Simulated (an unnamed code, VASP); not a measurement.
**Two plane-wave programs on Hf3N4**

```
CELL_PARAMETERS angstrom
1.70957 0.98702 8.41696
-1.70957 0.98702 8.41696
0.00000 -1.97404 8.41696
ATOMIC_POSITIONS crystal
Hf 0.22196 0.22196 0.22196
Hf 0.77804 0.77804 0.77804
Hf 0.00000 0.00000 0.00000
N 0.62188 0.62188 0.62188
N 0.86792 0.86792 0.86792
N 0.13208 0.13208 0.13208
N 0.37812 0.37812 0.37812
```

Alike in both runs: functional PBE; k mesh 3 × 3 × 3; occupations gaussian, width 0.02 eV; no spin polarisation.

The unnamed code relaxed the structure, and its values are those at the end. VASP's run is a single point on that final structure, the one shown.

|  | VASP | unnamed code |
| --- | --- | --- |
| version | VASP 6.6.1 | unnamed code |
| potentials or method | VASP PAW PBE potentials, release 64 (Hf_pv, N), cutoff 600 eV | scalar-relativistic, plane waves, PAW |
| valence electrons in the cell | 50 | 98 |

|  | VASP | unnamed code | unnamed code less VASP |
| --- | --- | --- | --- |
| gap on the k mesh at the Fermi level (eV) | 1.31 | 1.34 | +0.023 |
| least direct gap on the mesh (eV) | 1.51 | 1.52 | +0.012 |
| pressure (GPa) | -2.2 | 0.0 | +2.18 |
| rms of the force components (eV/Å) | 0.033 | 0.000 | -0.0324 |

VASP's potentials hold 50 valence electrons a cell and the unnamed code's 98, so a difference there can come from the potentials and not from the codes.

The k mesh is coarse, so the values compare programs but aren't converged. Spin-orbit coupling is off throughout.

How long it took:

- unnamed code: 22 s of wall time on 2 threads of an Intel Xeon at 2.5 GHz (Skylake/Cascade Lake), started by `dft run input.yaml --threads 2 --pin off --max-ram 5120MiB --backend cpu --events-out ev --progress --plain --runs-dir out`.

Each run was timed once on a shared host, so it is rough. The unnamed code's time covers its whole relaxation, of 7 steps. The unnamed code was a development build. These times show the scale of the cost.
